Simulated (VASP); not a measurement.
# Sn (P6_3/mmc) in VASP: a series of runs

The runs below take Sn through single point, with PBEsol.

Everything below comes from runs of VASP 6.6.1. Logs are shortened: lines on timing, memory, paths and dates and some standing lists are left out, and cuts for length are marked.

### 1 The cell of the first run

Symmetry: P6_3/mmc, No. 194, hexagonal system. The conventional cell has a = 3.235 Å, b = 3.235 Å, c = 10.696 Å, α = 90.00°, β = 90.00°, γ = 120.00°. Within 4.3 Å of Sn (site symmetry -3m) lie 12 Sn at 3.24 to 3.26 Å. Sn (site symmetry -6m2) has 12 Sn at 3.24 to 3.26 Å within 4.3 Å.

This isn't the form of Sn at room conditions, which is tetragonal (white tin).

### 2 Single point, PBEsol (24.24 Å³/atom)

Contents of INCAR:

```
PREC = Accurate
ENCUT = 520
EDIFF = 1E-6
ISMEAR = -1
SIGMA = 0.1
LREAL = False
LASPH = True
NELM = 80
ALGO = Normal
ISIF = 2
LWAVE = False
LCHARG = False
GGA = PS
NBANDS = 36
```

Contents of KPOINTS:

```
regular mesh
0
Gamma
  12 12 4
```

Contents of POSCAR:

```
Sn
1.0
    3.2352148703      0.0000000000      0.0000000000
   -1.6176074351      2.8017782643      0.0000000000
    0.0000000000      0.0000000000     10.6963963893
Sn
4
Direct
    1.0000000000      1.0000000000      0.0000000000
    1.0000000000      1.0000000000      0.5000000000
    0.3333333333      0.6666666667      0.2500000000
    0.6666666667      0.3333333333      0.7500000000
```

Potentials or basis: VASP PAW PBE potentials, release 64 (Sn_d).

Started as:

```sh
> cat potpaw_PBE.64/Sn_d/POTCAR > POTCAR
> mpirun -np 1 vasp_std > vasp.out
```

OUTCAR:

```text
PREC = Accurate
   ENCUT = 520
   EDIFF = 1E-6
   ISMEAR = -1
   LREAL = False
   LASPH = True
   NELM = 80
   ISIF = 2
   GGA = PS

 ion  position               nearest neighbor table
   1  0.000  0.000  0.000-   3 3.26   4 3.26   3 3.26   4 3.26   4 3.26   3 3.26
   2  0.000  0.000  0.500-   3 3.26   4 3.26   3 3.26   4 3.26   4 3.26   3 3.26
   3  0.333  0.667  0.250-   1 3.26   2 3.26   1 3.26   2 3.26   1 3.26   2 3.26
   4  0.667  0.333  0.750-   1 3.26   2 3.26   1 3.26   2 3.26   1 3.26   2 3.26

  LATTYP: Found a hexagonal cell.
 ALAT       =     3.2352148703
 C/A-ratio  =     3.3062398691

  Lattice vectors:

 A1 = (   3.2352148703,   0.0000000000,   0.0000000000)
 A2 = (  -1.6176074351,   2.8017782643,   0.0000000000)
 A3 = (   0.0000000000,   0.0000000000,  10.6963963893)

Analysis of symmetry for initial positions (statically):
=====================================================================
 Subroutine PRICEL returns:
 Original cell was already a primitive cell.

 Routine SETGRP: Setting up the symmetry group for a
 hexagonal supercell.

 Subroutine GETGRP returns: Found 24 space group operations
 (whereof 12 operations were pure point group operations)
 out of a pool of 24 trial point group operations.

The static configuration has the point symmetry D_3d.
 The point group associated with its full space group is D_6h.

Analysis of symmetry for dynamics (positions and initial velocities):
=====================================================================
 Subroutine PRICEL returns:
 Original cell was already a primitive cell.

 Routine SETGRP: Setting up the symmetry group for a
 hexagonal supercell.

 Subroutine GETGRP returns: Found 24 space group operations
 (whereof 12 operations were pure point group operations)
 out of a pool of 24 trial point group operations.

The dynamic configuration has the point symmetry D_3d.
 The point group associated with its full space group is D_6h.

 Subroutine INISYM returns: Found 24 space group operations
 (whereof 12 operations are pure point group operations),
 and found     1 'primitive' translations

----------------------------------------------------------------------------------------

                                     Primitive cell

  volume of cell :      96.9559

  direct lattice vectors                    reciprocal lattice vectors
     3.235214870  0.000000000  0.000000000     0.309098480  0.178458091  0.000000000
    -1.617607435  2.801778264  0.000000000     0.000000000  0.356916182  0.000000000
     0.000000000  0.000000000 10.696396389     0.000000000  0.000000000  0.093489430

  length of vectors
     3.235214870  3.235214870 10.696396389     0.356916182  0.356916182  0.093489430

  position of ions in fractional coordinates (direct lattice)
     0.000000000  0.000000000  0.000000000
     0.000000000  0.000000000  0.500000000
     0.333333333  0.666666667  0.250000000
     0.666666667  0.333333333  0.750000000

  ion indices of the primitive-cell ions
   primitive index   ion index
                 1           1
                 2           2
                 3           3
                 4           4

----------------------------------------------------------------------------------------

 KPOINTS: regular mesh

Automatic generation of k-mesh.
 Grid dimensions read from file:
 generate k-points for:   12   12    4

 Generating k-lattice:

  Cartesian coordinates                     Fractional coordinates (reciprocal lattice)
     0.025758207  0.014871508  0.000000000     0.083333333  0.000000000  0.000000000
     0.000000000  0.029743015  0.000000000     0.000000000  0.083333333  0.000000000
     0.000000000  0.000000000  0.023372357     0.000000000  0.000000000  0.250000000

  Length of vectors
     0.029743015  0.029743015  0.023372357

  Shift w.r.t. Gamma in fractional coordinates (k-lattice)
     0.000000000  0.000000000  0.000000000

 Subroutine IBZKPT returns following result:
 ===========================================

 Found     57 irreducible k-points:

 Following reciprocal coordinates:
            Coordinates               Weight
  0.000000  0.000000  0.000000      1.000000
  0.083333 -0.000000  0.000000      6.000000
  0.166667  0.000000  0.000000      6.000000
  0.250000  0.000000  0.000000      6.000000
  0.333333  0.000000  0.000000      6.000000
  0.416667 -0.000000  0.000000      6.000000
[... 16 lines left out ...]
  0.250000  0.000000  0.250000     12.000000
  0.333333  0.000000  0.250000     12.000000
 [... further k-points ...]
   k-points           NKPTS =     57   k-points in BZ     NKDIM =     57   number of bands    NBANDS=     36
   number of dos      NEDOS =    301   number of ions     NIONS =      4
   total plane-waves  NPLWV =  46080
   dimension x,y,z NGX =    24 NGY =   24 NGZ =   80
   dimension x,y,z NGXF=    48 NGYF=   48 NGZF=  160
   ions per type =               4
   NGX,Y,Z   is equivalent  to a cutoff of  12.33, 12.33, 12.43 a.u.
   NGXF,Y,Z  is equivalent  to a cutoff of  24.67, 24.67, 24.87 a.u.
 SYSTEM =  unknown system
   PREC   = accura    normal or accurate (medium, high low for compatibility)
   ISTART =      0    job   : 0-new  1-cont  2-samecut
   ICHARG =      2    charge: 1-file 2-atom 10-const
   ISPIN  =      1    spin polarized calculation?
   LNONCOLLINEAR =      F non collinear calculations
   LSORBIT =      F    spin-orbit coupling
   LASPH  =      T    aspherical Exc in radial PAW
   ENCUT  =  520.0 eV  38.22 Ry    6.18 a.u.   6.02  6.02 19.89*2*pi/ulx,y,z
   NELM   =     80;   NELMIN=  2; NELMDL= -5     # of ELM steps
   EDIFF  = 0.1E-05   stopping-criterion for ELM
   LREAL  =      F    real-space projection
   EDIFFG = 0.1E-04   stopping-criterion for IOM
   NSW    =      0    number of steps for IOM
   IBRION =     -1    ionic relax: 0-MD 1-quasi-New 2-CG
   NFREE  =      0    steps in history (QN), initial steepest desc. (CG)
   ISIF   =      2    stress and relaxation
   ISYM   =      2    0-nonsym 1-usesym 2-fastsym
   POTIM  = 0.5000    time-step for ionic-motion
   TEBEG  =    0.0;   TEEND  =   0.0 temperature during run
   PSTRESS=    0.0 pullay stress
   NELECT =      56.0000    total number of electrons
   NUPDOWN=      -1.0000    fix difference up-down
   EMIN   =  10.00;   EMAX   =-10.00  energy-range for DOS
   EFERMI =   0.00;   METHOD = LEGACY
   ISMEAR =    -1;   SIGMA  =   0.10  broadening in eV -4-tet -1-fermi 0-gaus
   EFERMI_NEDOS =   21; number of points for ismear=-14 and -15
   IALGO  =     38    algorithm
   IMIX   =      4    mixing-type and parameters
     AMIX     =   0.40;   BMIX     =  1.00
     AMIX_MAG =   1.60;   BMIX_MAG =  1.00
  volume/ion in A,a.u.               =      24.24       163.57
  Fermi-wavevector in a.u.,A,eV,Ry     =   1.363367  2.576390 25.290088  1.858769
  Thomas-Fermi vector in A             =   2.489776
   LORBIT       =      0    0 simple, 1 ext, 2 COOP (PROOUT), +10 PAW based schemes
   GGA     = PS    functional components
   LHFCALC =     F    Hartree Fock is set to
   AEXX    =    0.0000 exact exchange contribution
   IVDW    =     0    specifies the selected vdW correction
   LEPSILON=     F    determine dielectric tensor
   LRPA    =     F    only Hartree local field effects (RPA)
 non-spin polarized calculation
  energy-cutoff  :      520.00
  volume of cell :       96.96
 maximum number of plane-waves:      2646
   NGX = 13   NGY = 13   NGZ = 39

 number of electron      55.9999983 magnetization

 Free energy of the ion-electron system (eV)
  ---------------------------------------------------
  ext. energy  EPLUGINS =         0.00000000
  ---------------------------------------------------
  free energy    TOTEN  =       -16.80928553 eV

  energy without entropy =      -16.72752322  energy(sigma->0) =      -16.76840438

 E-fermi :   9.4125     XC(G=0): -11.0524

 val. band max:        9.4116989150   @ k =   0.2500   0.1667   0.2500
 cond. band min:       9.4890372476   @ k =   0.2500   0.2500   0.5000
 fundamental gap:      0.0773383326
 Fermi energy:         9.4124856706

 k-point     1 :       0.0000    0.0000    0.0000
  band No.  band energies     occupation
      1     -12.1095      2.00000
      2     -12.1063      2.00000
      3     -12.0894      2.00000
      4     -12.0894      2.00000
      5     -12.0842      2.00000
      6     -12.0811      2.00000
[... 28 lines left out ...]
     35      18.0702      0.00000
     36      18.0702      0.00000

 k-point     2 :       0.0833   -0.0000    0.0000
  band No.  band energies     occupation
      1     -12.1092      2.00000
      2     -12.1037      2.00000
      3     -12.0913      2.00000
      4     -12.0860      2.00000
      5     -12.0857      2.00000
      6     -12.0762      2.00000
[... 28 lines left out ...]
     35      17.7808      0.00000
     36      18.3321      0.00000

 k-point     3 :       0.1667    0.0000    0.0000
  band No.  band energies     occupation
      1     -12.1286      2.00000
      2     -12.1127      2.00000
      3     -12.1001      2.00000
      4     -12.0834      2.00000
      5     -12.0661      2.00000
      6     -12.0657      2.00000
[... 28 lines left out ...]
     35      17.0258      0.00000
     36      17.5007      0.00000
[... 742 lines left out ...]
 k-point    23 :       0.2500    0.0000    0.2500
  band No.  band energies     occupation
      1     -12.1555      2.00000
      2     -12.1391      2.00000
      3     -12.1086      2.00000
      4     -12.0834      2.00000
      5     -12.0696      2.00000
      6     -12.0642      2.00000
[... 28 lines left out ...]
     35      15.7160      0.00000
     36      16.6540      0.00000

 k-point    24 :       0.3333    0.0000    0.2500
  band No.  band energies     occupation
      1     -12.1820      2.00000
      2     -12.1594      2.00000
      3     -12.1236      2.00000
      4     -12.0981      2.00000
      5     -12.0911      2.00000
      6     -12.0749      2.00000
[... 28 lines left out ...]
     35      14.6314      0.00000
     36      15.9917      0.00000

 [... further k-points ...]

------------------------ aborting loop because EDIFF is reached ----------------------------------------

  FORCE on cell =-STRESS in cart. coord.  units (eV):
  Direction    XX          YY          ZZ          XY          YZ          ZX
  --------------------------------------------------------------------------------------
  -------------------------------------------------------------------------------------
  Total        3.5513813      3.5513813      3.2425959      0.0000000      0.0000000      0.0000000
  in kB       58.6858651     58.6858651     53.5832470      0.0000000      0.0000000      0.0000000
  external PRESSURE =      56.9849924 kB  Pullay stress =       0.0000000 kB

 VOLUME and BASIS-vectors are now :
 -----------------------------------------------------------------------------
  energy-cutoff  :      520.00
  volume of cell :       96.96
      direct lattice vectors                 reciprocal lattice vectors
     3.235214870  0.000000000  0.000000000     0.309098480  0.178458091  0.000000000
    -1.617607435  2.801778264  0.000000000     0.000000000  0.356916182  0.000000000
     0.000000000  0.000000000 10.696396389     0.000000000  0.000000000  0.093489430

 POSITION                                       TOTAL-FORCE (eV/Angst)
 -----------------------------------------------------------------------------------
      0.00000      0.00000      0.00000         0.000000      0.000000      0.000000
      0.00000      0.00000      5.34820         0.000000      0.000000      0.000000
     -0.00000      1.86785      2.67410         0.000000     -0.000000     -0.000000
      1.61761      0.93393      8.02230        -0.000000      0.000000     -0.000000
 -----------------------------------------------------------------------------------
    total drift:                               -0.000000      0.000000     -0.000000

  FREE ENERGIE OF THE ION-ELECTRON SYSTEM (eV)
  ---------------------------------------------------
  free  energy   TOTEN  =       -16.8092855321 eV

  energy  without entropy=      -16.7275232248  energy(sigma->0) =      -16.76840438
```

Wall time 58 s (1 thread of Intel Xeon 6975P-C (Granite Rapids), shared host); peak memory 0.28 GiB.

Results:

```
Free energy            : -16.8093 eV
Pressure               : 5.7 GPa
Band gap on the k mesh : zero (bands 28 and 29 overlap by 9.54 eV)
```

Stress tensor (GPa, compression positive):
```
5.87 0.00 0.00
0.00 5.87 0.00
0.00 0.00 5.36
```

Caveat: the cell stands under pressure; the PAW data sets were made with another functional, which shifts forces and pressure a little; spin-orbit coupling is left out, which moves the levels of the heavy elements.

(Continued in part 2 of 2.)

The gap in the log of VASP goes by the Fermi energy; the results here count the filled bands.